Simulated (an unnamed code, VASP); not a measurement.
**Si2W: VASP beside the unnamed code**

```
Si W
1.0
    -1.60308    1.60308    3.89883
     1.60308   -1.60308    3.89883
     1.60308    1.60308   -3.89883
Si W
2 1
Direct
  0.33474 0.33474 0.00000
  0.66526 0.66526 0.00000
  0.00000 0.00000 0.00000
```

Alike in both runs: functional r2SCAN; dispersion rVV10; k mesh 18 × 18 × 18; occupations gaussian, width 0.1 eV; no spin polarisation.

The unnamed code relaxed the structure, and its values are those at the end. VASP's run is a single point on that final structure, the one shown.

|  | VASP | unnamed code |
| --- | --- | --- |
| version | VASP 6.6.1 | unnamed code |
| potentials or method | VASP PAW PBE potentials, release 64 (Si, W_sv) | scalar-relativistic, plane waves, PAW |
| plane-wave cutoff (eV) | 550 | 500 |
| valence electrons in the cell | 22 | 22 |

VASP gave:

| Property | Result |
| --- | --- |
| gap on the k mesh at the Fermi level (eV) | none |
| pressure (GPa) | 0.4 |
| rms of the force components (eV/Å) | 0.005 |

Problem. What did the unnamed code give for the same quantities?

Solution. gap on the k mesh at the Fermi level (eV): none; pressure (GPa): 0.0; rms of the force components (eV/Å): 0.000.

VASP's potentials were made for PBE, not for r2SCAN. A gap of «none» marks a metal or a gap that the smearing closes.

Spin-orbit coupling is off throughout.

Cost of the runs:

- unnamed code: 110 s of wall time on 2 threads of an Intel Xeon Platinum 8488C (Sapphire Rapids), started by `dft run input.yaml --threads 2 --pin off --max-ram 5120MiB --backend cpu --events-out ev --progress --plain --runs-dir out`.

Each time is that of a single run on a shared host, so it is rough. The unnamed code's time covers its whole relaxation, of 6 steps. The unnamed code was a development build.
